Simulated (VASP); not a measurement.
Be3CdS2:

```
Be Cd S
1.0
     2.83376   -4.90273    0.00000
     2.83376    4.90273    0.00000
    -0.02144    0.00000    3.23329
Be Cd S
3 1 2
Cartesian
  1.4062 2.4514 1.6166
  1.4062 -2.4514 1.6166
  2.8230 0.0000 1.6166
  0.0000 0.0000 0.0000
  2.8338 -1.6473 0.0000
  2.8338 1.6473 0.0000
```

The cell was generated, and may not be a known phase.

```yaml
Program: VASP 6.6.1
Task: relaxation of cell and atoms
Functional: PBE
Potentials_or_basis: VASP PAW PBE potentials, release 64 (Be, Cd, S)
Cutoff: 600 eV
k_mesh: 8 × 8 × 12
Occupations: gaussian, width 0.1 eV
Spin: no spin polarisation
```

At the start: pressure -3.1 GPa; volume 14.97 Å³/atom.

Q: How do energy, volume and symmetry change on relaxing?

A: Over 44 steps the energy falls by 84.3 meV/atom and the volume is 15.87 Å³/atom (+6.0 %); space group P6/mmm (No. 191, to 0.1 Å) before, C2/m (No. 12, to 0.1 Å).

Step by step:
| step | energy change (eV) | largest force (eV/Å) | pressure (GPa) | volume (Å³) |
| --- | --- | --- | --- | --- |
| 1 | 0.0000 | 0.0557 | -3.15 | 89.84 |
| 3 | -0.1411 | 0.0358 | 0.73 | 85.43 |
| 5 | -0.1459 | 0.0097 | 0.21 | 86.15 |
| 7 | -0.1473 | 0.0140 | -0.07 | 86.54 |
| 9 | -0.1548 | 0.1036 | 0.51 | 86.04 |
| 11 | -0.1600 | 0.2832 | 1.86 | 85.07 |
| 13 | -0.1601 | 0.2861 | 1.88 | 85.07 |
| 15 | -0.1608 | 0.2984 | 1.95 | 85.03 |
| 17 | -0.1629 | 0.3405 | 2.27 | 84.90 |
| 19 | -0.1672 | 0.3793 | 2.79 | 84.76 |
| 21 | -0.1987 | 0.3622 | 3.18 | 85.12 |
| 23 | -0.2257 | 0.4166 | 7.36 | 85.37 |
| 25 | -0.2443 | 0.2609 | 6.47 | 85.44 |
| 27 | -0.2883 | 0.7473 | 6.45 | 88.05 |
| 29 | -0.3326 | 0.6060 | 5.44 | 88.48 |
| 31 | -0.4582 | 0.1563 | -1.38 | 96.06 |
| 33 | -0.4640 | 0.2331 | -0.30 | 94.60 |
| 35 | -0.4807 | 0.1606 | -0.11 | 94.56 |
| 37 | -0.4920 | 0.1607 | 0.91 | 94.25 |
| 39 | -0.5037 | 0.0104 | 0.11 | 94.99 |
| 41 | -0.5051 | 0.0194 | -0.26 | 95.60 |
| 43 | -0.5058 | 0.0293 | 0.03 | 95.26 |
| 44 | -0.5060 | 0.0015 | 0.00 | 95.21 |

Final structure:
```
CELL_PARAMETERS angstrom
3.34345 -4.68310 -0.72235
3.34345 4.68310 -0.72235
-0.72714 0.00000 3.19757
ATOMIC_POSITIONS crystal
Be 0.00000 0.50000 0.50000
Be 0.50000 0.00000 0.50000
Be 0.50000 0.50000 0.50000
Cd 0.00000 0.00000 0.00000
S 0.66231 0.33769 0.00000
S 0.33769 0.66231 0.00000
```

Timing: the PBE cell relaxation behind this (6 atoms in its input) took 83 min of wall time on one MPI rank of Intel Xeon 6975P-C (Granite Rapids). Launch command: `mpirun -np 1 vasp_std > vasp.out`. The host was shared, so the time is rough.
